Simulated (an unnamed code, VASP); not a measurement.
# Au: VASP beside the unnamed code

INCAR

```
SYSTEM = Au
ALGO = Fast
EDIFF = 1E-6
ENCUT = 520
GGA = PS
ISIF = 2
ISMEAR = 0
LASPH = .TRUE.
LCHARG = .FALSE.
LREAL = .FALSE.
LWAVE = .FALSE.
NBANDS = 18
NELM = 100
PREC = Accurate
SIGMA = 0.15
```

Contents of KPOINTS:

```
k-points
0
G
  16 16 12
  0 0 0
```

POSCAR

```
Au
1.0
    0.0000000000     -2.0455000000     -2.0455000000
    0.0000000000      2.0455000000     -2.0455000000
    4.0910000000      0.0000000000      0.0000000000
Au
2
Direct
    0.4827155517      0.5000000000      0.5000000000
    0.0172844483      0.0000000000      0.0000000000
```

Input for the unnamed code:

```yaml
crystal:
  lattice:
    - [0.0, -2.0455, -2.0455]
    - [0.0, 2.0455, -2.0455]
    - [4.091, 0.0, 0.0]
  atoms:
    - { symbol: Au, position: [0.4827155517, 0.5, 0.5] }
    - { symbol: Au, position: [0.0172844483, 0.0, 0.0] }
basis:
  ecutwfc: 420
kpoints:
  mp_grid: { grid: [16, 16, 12] }
hamiltonian:
  xc: pbesol
scf:
  occupations: { method: gaussian, width: 0.15 }
output:
  forces: true
  stress: true
  eigenvalues: true
```

Change from the starting cell: mode 4 (85.4 1/cm) frozen in, largest displacement +0.050 Å.

Alike in both runs: task single point; functional PBEsol; k mesh 16 × 16 × 12; occupations gaussian, width 0.15 eV; no spin polarisation.

|  | VASP | unnamed code |
| --- | --- | --- |
| version | VASP 6.6.1 | unnamed code |
| potentials or method | VASP PAW PBE potentials, release 64 (Au) | scalar-relativistic, plane waves, PAW |
| plane-wave cutoff (eV) | 520 | 420 |
| valence electrons in the cell | 22 | 38 |

|  | VASP | unnamed code | unnamed code less VASP |
| --- | --- | --- | --- |
| gap on the k mesh at the Fermi level (eV) | none | none | - |
| pressure (GPa) | -0.9 | -0.7 | +0.25 |
| traceless stress, the component that is largest in VASP (GPa) | -0.28 | -0.28 | -0.005 |
| rms of the force components (eV/Å) | 0.150 | 0.151 | +0.0003 |

VASP's potentials were made for PBE, not for PBEsol. Atom by atom the forces differ by 0.000 eV/Å (rms over components). A gap of «none» marks a metal or a gap that the smearing closes. The functional is the same, so the differences come from potentials, cutoffs and numerics. VASP's potentials hold 22 valence electrons a cell and the unnamed code's 38, so a difference there can come from the potentials and not from the codes.

Neither program's run includes spin-orbit coupling.

Time and hardware:

|  | VASP | unnamed code |
| --- | --- | --- |
| wall time | not given | 3.1 s |
| run on | 1 core | 2 threads |
| processor | Intel Xeon 6975P-C (Granite Rapids) | AMD EPYC 9R45 (Zen 5) |
| launch command | `mpirun -np 1 vasp_std > vasp.out` | `dft run input.yaml --threads 2 --pin off --max-ram 5120MiB --backend cpu --events-out ev --progress --plain --runs-dir out` |

Each run was timed once on a shared host, so it is rough. A run may also have computed things that aren't shown. The unnamed code was a development build.
